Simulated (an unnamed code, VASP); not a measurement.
# One calculation of BeAu2S2, two programs

```
Be S Au
1.0
    -1.85996    1.85996    7.62909
     1.85996   -1.85996    7.62909
     1.85996    1.85996   -7.62909
Be S Au
1 2 2
Direct
  0.00000 0.00000 0.00000
  0.12515 0.12515 0.00000
  0.87485 0.87485 0.00000
  0.39592 0.39592 0.00000
  0.60408 0.60408 0.00000
```

Change from the starting cell: species swapped into the Sc2BC2 type (I4/mmm, No. 139).

Alike in both runs: functional PBE; k mesh 6 × 6 × 6; occupations gaussian, width 0.1 eV; no spin polarisation.

The unnamed code relaxed the structure, and its values are those at the end. VASP's run is a single point on that final structure, the one shown.

|  | VASP | unnamed code |
| --- | --- | --- |
| version | VASP 6.6.1 | unnamed code |
| potentials or method | VASP PAW PBE potentials, release 64 (Be, S, Au) | scalar-relativistic, plane waves, PAW |
| plane-wave cutoff (eV) | 520 | 420 |
| valence electrons in the cell | 36 | 52 |

The unnamed code gave:

```
gap on the k mesh at the Fermi level (eV) : none
pressure (GPa)                            : 0.0
rms of the force components (eV/Å)        : 0.002
```

Task: Estimate VASP's values.

Result: gap on the k mesh at the Fermi level (eV): none; pressure (GPa): -0.2; rms of the force components (eV/Å): 0.008.

A gap of «none» marks a metal or a gap that the smearing closes. VASP's potentials hold 36 valence electrons a cell and the unnamed code's 52, so a difference there can come from the potentials and not from the codes.

The k mesh is coarse, so the values compare programs but aren't converged. Neither program's run includes spin-orbit coupling.

How long it took:

|  | unnamed code | VASP |
| --- | --- | --- |
| wall time | 56 s | not given |
| run on | 1 thread | 1 core |
| processor | Arm Neoverse V2 | Intel Xeon Platinum 8259CL (Skylake/Cascade Lake) |
| launch command | `dft run input.yaml --threads 1 --pin off --max-ram 2560MiB --backend cpu --events-out ev --progress --plain --runs-dir out` | `mpirun -np 1 vasp_std > vasp.out` |

Each time is that of a single run on a host shared with other jobs, which can slow it. The unnamed code's time covers its whole relaxation, of 13 steps. The unnamed code was a development build. These times show the scale of the cost.
